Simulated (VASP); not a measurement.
A run of VASP 6.6.1:

Contents of POSCAR:

```
Ir
1.0
    2.7292116595      0.0000000000      0.0000000000
   -1.3646058297      2.3635666294      0.0000000000
    0.0000000000      0.0000000000      4.4220172210
Ir
2
Direct
    0.6666666667      0.3333333333      0.7500000000
    0.3333333333      0.6666666667      0.2500000000
```

The input INCAR.step1:

```
PREC = Accurate
ENCUT = 620
ISMEAR = 0
SIGMA = 0.1
LREAL = F
LASPH = T
NELM = 120
NBANDS = 24
GGA = PE
ALGO = Normal
EDIFF = 1E-5
LWAVE = T
LCHARG = F
GGA_COMPAT = F
```

File INCAR.step2:

```
PREC = Accurate
ENCUT = 620
EDIFF = 1E-6
ISMEAR = 0
SIGMA = 0.1
LREAL = F
LASPH = T
NELM = 120
ALGO = Normal
ISIF = 2
LWAVE = F
LCHARG = F
METAGGA = R2SCAN
LMIXTAU = T
NBANDS = 24
ISTART = 1
GGA_COMPAT = F
```

File KPOINTS:

```
regular mesh
0
Gamma
  18 18 10
```

Potentials or basis: VASP PAW PBE potentials, release 64 (Ir_sv_GW).

Command:

```sh
$ cat potpaw_PBE.64/Ir_sv_GW/POTCAR > POTCAR
$ cp INCAR.step1 INCAR
$ mpirun -np 1 vasp_std > vasp.out
$ cp INCAR.step2 INCAR
$ mpirun -np 1 vasp_std > vasp.out
```

Hardware: 1 thread of Intel(R) Xeon(R) Platinum 8259CL CPU @ 2.50GHz (Skylake/Cascade Lake) (shared host).

How long does it take, and how much memory?

Wall time 8.6 min on 1 thread of Intel(R) Xeon(R) Platinum 8259CL CPU @ 2.50GHz (Skylake/Cascade Lake), with other jobs on the host, peak memory 0.29 GiB. Counts: k points 222.
